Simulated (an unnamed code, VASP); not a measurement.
**One calculation of TiSi2, two programs**

```
Ti Si
1.0
     0.00000    4.11752    4.26290
     2.38951    0.00000    4.26290
     2.38951    4.11752    0.00000
Ti Si
2 4
Cartesian
  3.5843 6.1763 6.3943
  2.3895 4.1175 4.2629
  1.1948 3.3975 2.1314
  1.1948 0.7200 2.1314
  2.3895 1.3387 4.2629
  2.3895 6.8963 4.2629
```

Alike in both runs: task relaxation of cell and atoms; functional PBEsol; dispersion D4; k mesh 7 × 7 × 7; occupations fermi-dirac, width 0.05 eV; no spin polarisation.

|  | VASP | unnamed code |
| --- | --- | --- |
| version | VASP 6.6.1 | unnamed code |
| potentials or method | VASP PAW PBE potentials, release 64 (Ti_sv, Si) | unnamed-code PAW |
| plane-wave cutoff (eV) | 600 | 420 |
| valence electrons in the cell | 40 | 40 |

VASP gave:

| Property | Result |
| --- | --- |
| gap on the k mesh at the Fermi level, each at its own relaxed structure (eV) | none |
| relaxed volume (Å³/atom) | 13.55 |
| relaxed length of the cell vector where the two differ most in proportion (Å) | 4.855 |

Task: Which values does the unnamed code return?

Result: gap on the k mesh at the Fermi level, each at its own relaxed structure (eV): none; relaxed volume (Å³/atom): 13.54; relaxed length of the cell vector where the two differ most in proportion (Å): 4.854.

VASP's potentials were made for PBE, not for PBEsol. A gap of «none» marks a metal or a gap that the smearing closes.

Noted on the unnamed code's run: the plane-wave basis is chosen anew once the cell has moved, so the energies of steps on either side of that aren't comparable.

Cost of the runs:

- unnamed code: 51 s of wall time on 1 thread of an Intel Xeon at 2.3 GHz, started by `dft run input.yaml --threads 1 --pin off --max-ram 3584MiB --backend cpu --events-out ev --progress --plain --runs-dir out`.

Each run was timed once on a shared host, so it is rough. The unnamed code's time covers its whole relaxation, of 7 steps. The unnamed code was a development build.
